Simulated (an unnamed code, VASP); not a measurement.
**One calculation of TiAl, two programs**

INCAR

```
PREC = Accurate
ENCUT = 520
EDIFF = 1E-7
ISMEAR = 0
SIGMA = 0.15
LREAL = False
LASPH = True
NELM = 100
ALGO = Fast
ISIF = 2
LWAVE = False
LCHARG = False
GGA = CA
NBANDS = 14
```

Contents of KPOINTS:

```
Automatic mesh
0
Gamma
  16 16 16
```

File POSCAR:

```
TiAl
1.0
    3.0688340809      0.0000000000      0.0000000000
    0.0000000000      3.0688340809      0.0000000000
    0.0000000000      0.0000000000      3.6261343500
Ti Al
1 1
Direct
    0.0000000000      0.0000000000      0.0000000000
    0.5000000000      0.5000000000      0.5000000000
```

Input for the unnamed code:

```yaml
crystal:
  lattice:
    - [3.0688340809, 0.0, 0.0]
    - [0.0, 3.0688340809, 0.0]
    - [0.0, 0.0, 3.62613435]
  atoms:
    - { symbol: Ti, position: [0.0, 0.0, 0.0] }
    - { symbol: Al, position: [0.5, 0.5, 0.5] }
basis:
  ecutwfc: 520.0
kpoints:
  mp_grid: { grid: [16, 16, 16] }
hamiltonian:
  xc: lda
  pseudopotentials: { kind: paw, paw: { folder: soft_1 } }
scf:
  occupations: { method: gaussian, width: 0.15 }
output:
  forces: true
  stress: true
  eigenvalues: true
  write_density: true
  write_potential: true
  elf: true
  volumetric_format: npy
```

Alike in both runs: task single point; functional LDA; k mesh 16 × 16 × 16; occupations gaussian, width 0.15 eV; no spin polarisation.

|  | VASP | unnamed code |
| --- | --- | --- |
| version | VASP 6.6.1 | unnamed code |
| potentials or method | VASP PAW LDA potentials, release 64 (Ti_sv, Al) | scalar-relativistic, plane waves, PAW |
| plane-wave cutoff (eV) | 520 | 520 |
| valence electrons in the cell | 15 | 15 |

```csv
,VASP,unnamed code,unnamed code less VASP
gap on the k mesh at the Fermi level (eV),none,none,-
pressure (GPa),-11.2,-11.3,-0.14
"traceless stress, the component that is largest in VASP (GPa)",5.86,5.86,+0.006
```

The unnamed code warns that its potentials were made for another functional, while VASP's fit it. LDA's correlation is that of Perdew and Zunger in VASP and of Perdew and Wang (1992) in the unnamed code. A gap of «none» marks a metal or a gap that the smearing closes.

Run times:

- unnamed code: 4.8 s of wall time on 1 thread of an AMD EPYC 9R45 (Zen 5), started by `dft run input.yaml --threads 1 --pin off --max-ram 2048MiB --backend cpu --events-out ev --progress --plain --runs-dir out`.

Each run was timed once on a shared host, so it is rough. A time includes anything else that the run computed. The unnamed code was a development build.
